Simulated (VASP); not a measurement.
The system is TePb.

```
Te Pb
1.0
     0.00000    3.26786    3.26786
     3.26786    0.00000    3.26786
     3.26786    3.26786    0.00000
Te Pb
1 1
Direct
  0.50000 0.50000 0.50000
  0.00000 0.00000 0.00000
```

Program: VASP 6.6.1. Alike in all runs: task single point; potentials or basis VASP PAW PBE potentials, release 64 (Te, Pb_d); no spin polarisation; cell as given; smearing gaussian 0.01 eV.

Task: Order these runs on this cell by their band gap on the k mesh, lowest first.
A. level PBE; k mesh 6 × 6 × 6; cutoff (eV) 500
B. level PBEsol; k mesh 2 × 2 × 2; cutoff (eV) 500
C. level r2SCAN; k mesh 4 × 4 × 4; cutoff (eV) 550

Result: B (0.57 eV), A (0.80 eV), C (1.09 eV).

Caveats: some runs use coarse meshes; spin-orbit coupling is left out, which moves the levels of the heavy elements.

A k mesh can miss the band edges.

Wall-clock times with 2 atoms in the input: PBEsol single point, 6.1 s; PBE single point, 17 s; r2SCAN single point, 47 s. They ran on one MPI rank of AMD EPYC 7R13 (Zen 3). Each time covers all that its run computed. The hosts were shared, so the times are rough.
